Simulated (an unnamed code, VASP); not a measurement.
**PbS: VASP beside the unnamed code**

File INCAR:

```
PREC = Accurate ; ENCUT = 520
EDIFF = 1E-6 ; ISMEAR = 0
SIGMA = 0.01 ; LREAL = False
LASPH = True ; NELM = 80
ALGO = Normal ; ISIF = 2
LWAVE = False ; LCHARG = False
NBANDS = 28
```

KPOINTS

```
Automatic mesh
0
Gamma
  4 4 2
```

POSCAR

```
PbS
1.0
    2.9405000000     -2.9000000000      0.0000000000
    2.9405000000      2.9000000000      0.0000000000
   -1.0800550000      0.0000000000     11.7092940000
Pb S
2 2
Direct
    0.7756000000      0.7756000000      0.6363800000
    0.2244000000      0.2244000000      0.3636200000
    0.2684000000      0.2684000000      0.5986000000
    0.7316000000      0.7316000000      0.4014000000
```

Input for the unnamed code:

```yaml
crystal:
  lattice:
    - [2.9405, -2.9, 0.0]
    - [2.9405, 2.9, 0.0]
    - [-1.080055, 0.0, 11.709294]
  atoms:
    - { symbol: Pb, position: [0.7756, 0.7756, 0.63638] }
    - { symbol: Pb, position: [0.2244, 0.2244, 0.36362] }
    - { symbol: S, position: [0.2684, 0.2684, 0.5986] }
    - { symbol: S, position: [0.7316, 0.7316, 0.4014] }
basis:
  ecutwfc: 476.19925930478996
  xc_grid: 2
kpoints:
  mp_grid:
    grid: [4, 4, 2]
    shift: [0.0, 0.0, 0.0]
hamiltonian:
  xc: lda
scf:
  occupations:
    method: fixed
output:
  eigenvalues: true
```

Alike in both runs: task single point; functional LDA; k mesh 4 × 4 × 2; no spin polarisation.

|  | VASP | unnamed code |
| --- | --- | --- |
| version | VASP 6.6.1 | unnamed code |
| potentials or method | VASP PAW LDA potentials, release 64 (Pb_d, S), cutoff 520 eV | plane waves, PAW |
| occupations | gaussian, width 0.01 eV | fixed |
| valence electrons in the cell | 40 | 40 |

|  | VASP | unnamed code | unnamed code less VASP |
| --- | --- | --- | --- |
| gap on the k mesh at the Fermi level (eV) | 1.18 | 1.18 | +0.002 |

LDA's correlation is that of Perdew and Zunger in VASP and of Perdew and Wang (1992) in the unnamed code.

Neither program's run includes spin-orbit coupling.
